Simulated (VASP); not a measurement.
# Ba2YRuO5 (a cell with a defect) in VASP: notebook

Ba2YRuO5 (a cell with a defect) is run at these levels: PBE; tasks: single point.

Program: VASP 6.6.1. These are calculated values, not measurements. Logs are shortened: lines on timing, memory, paths and dates and some standing lists are left out, and cuts for length are marked.

### Step 1. The cell of the first run

The cell holds a defect, 9 atoms: a = 5.918 Å, b = 5.918 Å, c = 5.918 Å, α = 60.00°, β = 60.00°, γ = 60.00°.

### Step 2. Single point, PBE

Contents of INCAR:

```
  PREC = Accurate
  ENCUT = 520
  EDIFF = 1E-6
  ISMEAR = -1
  SIGMA = 0.1
  LREAL = F
  LASPH = T
  NELM = 120
  ALGO = Normal
  ISIF = 2
  LWAVE = F
  LCHARG = F
  GGA = PE
  NBANDS = 48
  GGA_COMPAT = F
```

Contents of KPOINTS:

```
regular mesh
0
Gamma
  3 3 3
```

Contents of POSCAR:

```
Ba2YRuO5
1.0
    0.0000000000      4.1846430000      4.1846430000
    4.1846430000      0.0000000000      4.1846430000
    4.1846430000      4.1846430000      0.0000000000
O Ba Y Ru
5 2 1 1
Direct
    0.7343571483      0.2683085511      0.2534355977
    0.2506854229      0.7377771533      0.2719481686
    0.2627440381      0.7369887945      0.7370798417
    0.2635836558      0.2597400782      0.7350912611
    0.7336684396      0.7423590256      0.2555621830
    0.2576815991      0.2441631222      0.2525836732
    0.7562041732      0.7435648632      0.7540885806
    0.0154896129     -0.0149763074      0.0124759747
    0.4993985150      0.5012710762      0.4960053940
```

Potentials or basis: VASP PAW PBE potentials, release 64 (O, Ba_sv, Y_sv, Ru_pv).

Started as:

```console
$ cat potpaw_PBE.64/O/POTCAR potpaw_PBE.64/Ba_sv/POTCAR potpaw_PBE.64/Y_sv/POTCAR potpaw_PBE.64/Ru_pv/POTCAR > POTCAR
$ mpirun -np 1 vasp_std > vasp.out
```

OUTCAR:

```text
PREC = Accurate
   ENCUT = 520
   EDIFF = 1E-6
   ISMEAR = -1
   LREAL = F
   LASPH = T
   NELM = 120
   ISIF = 2
   GGA = PE

 ion  position               nearest neighbor table
   1  0.734  0.268  0.253-   9 1.99   8 2.20   7 2.89   6 2.90   6 3.03   7 3.04
   2  0.251  0.738  0.272-   9 1.98   8 2.07   7 2.89   6 2.96   6 2.96   7 3.03
   3  0.263  0.737  0.737-   9 2.00   8 2.19   7 2.93   6 2.94   6 2.99   7 2.99
   4  0.264  0.260  0.735-   9 2.00   8 2.19   6 2.92   7 2.93   7 2.99   6 3.00
   5  0.734  0.742  0.256-   9 1.99   8 2.20   6 2.90   7 2.90   7 3.02   6 3.03
   6  0.258  0.244  0.253-   5 2.90   1 2.90   4 2.92   3 2.94   2 2.96   2 2.96   3 2.99   4 3.00
                             1 3.03   5 3.03   8 3.58   8 3.58   9 3.59   9 3.59   9 3.66   8 3.66
   7  0.756  0.744  0.754-   1 2.89   2 2.89   5 2.90   3 2.93   4 2.93   4 2.99   3 2.99   5 3.02
                             2 3.03   1 3.04   8 3.58   8 3.58   9 3.59   9 3.59   9 3.66   9 3.66
   8  0.015  0.985  0.012-   2 2.07   4 2.19   3 2.19   1 2.20   5 2.20   7 3.58   6 3.58   6 3.58
                             7 3.58   6 3.66   7 3.67   7 3.67   6 3.67
   9  0.499  0.501  0.496-   2 1.98   5 1.99   1 1.99   3 2.00   4 2.00   7 3.59   6 3.59   6 3.59
                             7 3.59   6 3.66   7 3.66   7 3.66   6 3.66

  LATTYP: Found a face centered cubic cell.
 ALAT       =     8.3692860000

  Lattice vectors:

 A1 = (   0.0000000000,   4.1846430000,   4.1846430000)
 A2 = (   4.1846430000,   0.0000000000,   4.1846430000)
 A3 = (   4.1846430000,   4.1846430000,   0.0000000000)

Analysis of symmetry for initial positions (statically):
=====================================================================
 Subroutine PRICEL returns:
 Original cell was already a primitive cell.

 Routine SETGRP: Setting up the symmetry group for a
 face centered cubic supercell.

 Subroutine GETGRP returns: Found  1 space group operations
 (whereof  1 operations were pure point group operations)
 out of a pool of 48 trial point group operations.

The static configuration has the point symmetry C_1 .

Analysis of symmetry for dynamics (positions and initial velocities):
=====================================================================
 Subroutine PRICEL returns:
 Original cell was already a primitive cell.

 Routine SETGRP: Setting up the symmetry group for a
 face centered cubic supercell.

 Subroutine GETGRP returns: Found  1 space group operations
 (whereof  1 operations were pure point group operations)
 out of a pool of 48 trial point group operations.

The dynamic configuration has the point symmetry C_1 .

 Subroutine INISYM returns: Found  1 space group operations
 (whereof  1 operations are pure point group operations),
 and found     1 'primitive' translations

----------------------------------------------------------------------------------------

                                     Primitive cell

  volume of cell :     146.5566

  direct lattice vectors                    reciprocal lattice vectors
     0.000000000  4.184643000  4.184643000    -0.119484506  0.119484506  0.119484506
     4.184643000  0.000000000  4.184643000     0.119484506 -0.119484506  0.119484506
     4.184643000  4.184643000  0.000000000     0.119484506  0.119484506 -0.119484506

  length of vectors
     5.917978884  5.917978884  5.917978884     0.206953234  0.206953234  0.206953234

  position of ions in fractional coordinates (direct lattice)
     0.734357148  0.268308551  0.253435598
     0.250685423  0.737777153  0.271948169
     0.262744038  0.736988795  0.737079842
     0.263583656  0.259740078  0.735091261
     0.733668440  0.742359026  0.255562183
     0.257681599  0.244163122  0.252583673
     0.756204173  0.743564863  0.754088581
     0.015489613  0.985023693  0.012475975
     0.499398515  0.501271076  0.496005394

  ion indices of the primitive-cell ions
   primitive index   ion index
                 1           1
                 2           2
                 3           3
                 4           4
                 5           5
                 6           6
                 7           7
                 8           8
                 9           9

----------------------------------------------------------------------------------------

 KPOINTS: regular mesh

Automatic generation of k-mesh.
 Grid dimensions read from file:
 generate k-points for:    3    3    3

 Generating k-lattice:

  Cartesian coordinates                     Fractional coordinates (reciprocal lattice)
    -0.039828169  0.039828169  0.039828169     0.333333333  0.000000000  0.000000000
     0.039828169 -0.039828169  0.039828169     0.000000000  0.333333333  0.000000000
     0.039828169  0.039828169 -0.039828169     0.000000000  0.000000000  0.333333333

  Length of vectors
     0.068984411  0.068984411  0.068984411

  Shift w.r.t. Gamma in fractional coordinates (k-lattice)
     0.000000000  0.000000000  0.000000000

 Subroutine IBZKPT returns following result:
 ===========================================

 Found     14 irreducible k-points:

 Following reciprocal coordinates:
            Coordinates               Weight
  0.000000  0.000000  0.000000      1.000000
  0.333333  0.000000  0.000000      2.000000
  0.000000  0.333333  0.000000      2.000000
  0.000000  0.000000  0.333333      2.000000
  0.333333  0.333333  0.333333      2.000000
  0.333333  0.333333  0.000000      2.000000
  0.000000  0.333333  0.333333      2.000000
  0.333333  0.000000  0.333333      2.000000
 -0.333333  0.333333  0.000000      2.000000
  0.000000 -0.333333  0.333333      2.000000
  0.333333  0.000000 -0.333333      2.000000
  0.333333  0.333333 -0.333333      2.000000
 -0.333333  0.333333 -0.333333      2.000000
  0.333333 -0.333333 -0.333333      2.000000
   k-points           NKPTS =     14   k-points in BZ     NKDIM =     14   number of bands    NBANDS=     48
   number of dos      NEDOS =    301   number of ions     NIONS =      9
   total plane-waves  NPLWV = 110592
   dimension x,y,z NGX =    48 NGY =   48 NGZ =   48
   dimension x,y,z NGXF=    96 NGYF=   96 NGZF=   96
   ions per type =               5   2   1   1
   NGX,Y,Z   is equivalent  to a cutoff of  13.48, 13.48, 13.48 a.u.
   NGXF,Y,Z  is equivalent  to a cutoff of  26.97, 26.97, 26.97 a.u.
 SYSTEM =  unknown system
   PREC   = accura    normal or accurate (medium, high low for compatibility)
   ISTART =      0    job   : 0-new  1-cont  2-samecut
   ICHARG =      2    charge: 1-file 2-atom 10-const
   ISPIN  =      1    spin polarized calculation?
   LNONCOLLINEAR =      F non collinear calculations
   LSORBIT =      F    spin-orbit coupling
   LASPH  =      T    aspherical Exc in radial PAW
   ENCUT  =  520.0 eV  38.22 Ry    6.18 a.u.  11.00 11.00 11.00*2*pi/ulx,y,z
   NELM   =    120;   NELMIN=  2; NELMDL= -5     # of ELM steps
   EDIFF  = 0.1E-05   stopping-criterion for ELM
   LREAL  =      F    real-space projection
   EDIFFG = 0.1E-04   stopping-criterion for IOM
   NSW    =      0    number of steps for IOM
   IBRION =     -1    ionic relax: 0-MD 1-quasi-New 2-CG
   NFREE  =      0    steps in history (QN), initial steepest desc. (CG)
   ISIF   =      2    stress and relaxation
   ISYM   =      2    0-nonsym 1-usesym 2-fastsym
   POTIM  = 0.5000    time-step for ionic-motion
   TEBEG  =    0.0;   TEEND  =   0.0 temperature during run
   PSTRESS=    0.0 pullay stress
   NELECT =      75.0000    total number of electrons
   NUPDOWN=      -1.0000    fix difference up-down
   EMIN   =  10.00;   EMAX   =-10.00  energy-range for DOS
   EFERMI =   0.00;   METHOD = LEGACY
   ISMEAR =    -1;   SIGMA  =   0.10  broadening in eV -4-tet -1-fermi 0-gaus
   EFERMI_NEDOS =   21; number of points for ismear=-14 and -15
   IALGO  =     38    algorithm
   IMIX   =      4    mixing-type and parameters
     AMIX     =   0.40;   BMIX     =  1.00
     AMIX_MAG =   1.60;   BMIX_MAG =  1.00
  volume/ion in A,a.u.               =      16.28       109.89
  Fermi-wavevector in a.u.,A,eV,Ry     =   1.309464  2.474528 23.329849  1.714696
  Thomas-Fermi vector in A             =   2.440061
   LORBIT       =      0    0 simple, 1 ext, 2 COOP (PROOUT), +10 PAW based schemes
   GGA     = PE    functional components
   LHFCALC =     F    Hartree Fock is set to
   AEXX    =    0.0000 exact exchange contribution
   IVDW    =     0    specifies the selected vdW correction
   LEPSILON=     F    determine dielectric tensor
   LRPA    =     F    only Hartree local field effects (RPA)
 non-spin polarized calculation
  energy-cutoff  :      520.00
  volume of cell :      146.56
 maximum number of plane-waves:      3980
 NGX is ok and might be reduce to    48
   NGX = 21   NGY = 21   NGZ = 21

 number of electron      75.0000000 magnetization

 Free energy of the ion-electron system (eV)
  ---------------------------------------------------
  ext. energy  EPLUGINS =         0.00000000
  ---------------------------------------------------
  free energy    TOTEN  =       -64.36876086 eV

  energy without entropy =      -64.09932633  energy(sigma->0) =      -64.23404360

 E-fermi :   4.3473     XC(G=0): -10.4675

 val. band max:        4.3287099424   @ k =   0.3333   0.0000  -0.3333
 cond. band min:       4.3720856280   @ k =   0.3333   0.0000  -0.3333
 fundamental gap:      0.0433756856
 Fermi energy:         4.3473348568

 k-point     1 :       0.0000    0.0000    0.0000
  band No.  band energies     occupation
      1     -39.1188      2.00000
      2     -39.1164      2.00000
      3     -38.7600      2.00000
      4     -36.9682      2.00000
      5     -22.9237      2.00000
      6     -22.7983      2.00000
[... 40 lines left out ...]
     47       8.6332      0.00000
     48       8.6490      0.00000
[... 661 lines left out ...]
     47       9.7039      0.00000
     48       9.7354      0.00000

------------------------ aborting loop because EDIFF is reached ----------------------------------------

  FORCE on cell =-STRESS in cart. coord.  units (eV):
  Direction    XX          YY          ZZ          XY          YZ          ZX
  --------------------------------------------------------------------------------------
  -------------------------------------------------------------------------------------
  Total        3.0531279      1.0973571      3.0660990     -0.1255093      0.1194922     -0.0247473
  in kB       33.3772336     11.9964662     33.5190365     -1.3720857      1.3063059     -0.2705411
  external PRESSURE =      26.2975787 kB  Pullay stress =       0.0000000 kB

 VOLUME and BASIS-vectors are now :
 -----------------------------------------------------------------------------
  energy-cutoff  :      520.00
  volume of cell :      146.56
      direct lattice vectors                 reciprocal lattice vectors
     0.000000000  4.184643000  4.184643000    -0.119484506  0.119484506  0.119484506
     4.184643000  0.000000000  4.184643000     0.119484506 -0.119484506  0.119484506
     4.184643000  4.184643000  0.000000000     0.119484506  0.119484506 -0.119484506

 POSITION                                       TOTAL-FORCE (eV/Angst)
 -----------------------------------------------------------------------------------
      2.18331      4.13356      4.19580        -0.032456      0.013536     -0.002785
      4.22534      2.18704      4.13636         0.006084     -0.007526     -0.000907
      6.16845      4.18391      4.18352         0.039698      0.017793      0.001492
      4.16301      4.17910      2.18992         0.008133      0.018518     -0.017521
      4.17594      4.13958      6.17665        -0.000004      0.005946      0.024404
      2.07871      2.13528      2.10004        -0.002565     -0.028746     -0.009496
      6.26715      6.32004      6.27600         0.005066     -0.032196      0.005721
      4.17418      0.11703      4.18679        -0.005704     -0.013153     -0.001745
      4.17325      4.16541      4.18745        -0.018252      0.025828      0.000839
 -----------------------------------------------------------------------------------
    total drift:                                0.000410     -0.000556      0.000155

  FREE ENERGIE OF THE ION-ELECTRON SYSTEM (eV)
  ---------------------------------------------------
  free  energy   TOTEN  =       -64.3687608625 eV

  energy  without entropy=      -64.0993263346  energy(sigma->0) =      -64.23404360
```

It took 4.3 min on 1 thread of Intel Xeon 8259CL, shared host; peak memory 0.4 GiB.

What came out:

```
Free energy            : -64.3688 eV
Pressure               : 2.6 GPa
Largest force          : 0.044 eV/Å
Band gap on the k mesh : zero (an odd number of electrons rules out a gap without spin polarisation)
```

Forces in eV/Å, atoms in the order of the input:
```
O   -0.032  0.014 -0.003
O    0.006 -0.008 -0.001
O    0.040  0.018  0.001
O    0.008  0.019 -0.018
O    0.000  0.006  0.024
Ba  -0.003 -0.029 -0.009
Ba   0.005 -0.032  0.006
Y   -0.006 -0.013 -0.002
Ru  -0.018  0.026  0.001
```

Stress tensor (GPa, compression positive):
```
 3.34 -0.14 -0.03
-0.14  1.20  0.13
-0.03  0.13  3.35
```

Caveat: the k points lie up to 0.43 Å⁻¹ apart, too coarse for converged energies and pressures of a metal; spin-orbit coupling is left out, which moves the levels of the heavy elements; an odd number of electrons without spin polarisation forces a metal; a magnetic or distorted state may lie lower.

### Step 3. Single point, PBE

Contents of INCAR:

```
PREC = Accurate ; ENCUT = 520
EDIFF = 1E-6 ; ISMEAR = -1
SIGMA = 0.1 ; LREAL = F
LASPH = T ; NELM = 120
ALGO = Normal ; ISIF = 2
LWAVE = F ; LCHARG = F
GGA = PE ; NBANDS = 48
GGA_COMPAT = F
```

Contents of KPOINTS:

```
Automatic mesh
0
Gamma
  3 3 3
```

Contents of POSCAR:

```
Ba2YRuO5
1.0
    0.0000000000      4.1846430000      4.1846430000
    4.1846430000      0.0000000000      4.1846430000
    4.1846430000      4.1846430000      0.0000000000
O Ba Y Ru
5 2 1 1
Direct
    0.7388860890      0.2580909530      0.2626275407
    0.2667088925      0.7337950932      0.2580355122
    0.7428001624      0.2578981050      0.7344192802
    0.2657043863      0.2582492700      0.7353654780
    0.7433353335      0.7330618167      0.2574817015
    0.2465972605      0.2538896389      0.2540939574
    0.7466706240      0.7537577280      0.7542361439
   -0.0124656990      0.0126566352      0.0133013736
    0.5038023554      0.4966122558      0.4971453957
```

Potentials or basis: VASP PAW PBE potentials, release 64 (O, Ba_sv, Y_sv, Ru_pv).

Started as:

```console
$ cat potpaw_PBE.64/O/POTCAR potpaw_PBE.64/Ba_sv/POTCAR potpaw_PBE.64/Y_sv/POTCAR potpaw_PBE.64/Ru_pv/POTCAR > POTCAR
$ mpirun -np 1 vasp_std > vasp.out
```

Wall time 4.7 min (1 thread of Intel Xeon 8259CL, shared host); peak memory 0.4 GiB.

It converged, with:

```yaml
Free_energy: -64.3686 eV
Pressure: 2.6 GPa
Largest_force: 0.033 eV/Å
Band_gap_on_the_k_mesh: zero (an odd number of electrons rules out a gap without spin polarisation)
```

Forces in eV/Å, atoms in the order of the input:
```
O   -0.008  0.000 -0.001
O    0.012 -0.029 -0.001
O    0.012  0.026 -0.001
O    0.014 -0.001 -0.030
O    0.011  0.000  0.028
Ba  -0.026 -0.001 -0.002
Ba  -0.026  0.003 -0.002
Y   -0.019  0.006  0.012
Ru   0.030 -0.005 -0.003
```

Stress tensor (GPa, compression positive):
```
 1.20 -0.01  0.03
-0.01  3.33  0.00
 0.03  0.00  3.32
```

Levels at points of the mesh, in eV from the Fermi level:
```
           k point  band 36  band 37  band 38  band 39  band 40  band 41
(0.00, 0.00, 0.00)    -1.11    -0.48    -0.48    -0.47     2.46     2.61
```

Caveat: the k points lie up to 0.43 Å⁻¹ apart, too coarse for converged energies and pressures of a metal; spin-orbit coupling is left out, which moves the levels of the heavy elements; an odd number of electrons without spin polarisation forces a metal; a magnetic or distorted state may lie lower.

The gap in the log of VASP goes by the Fermi energy; the results here count the filled bands.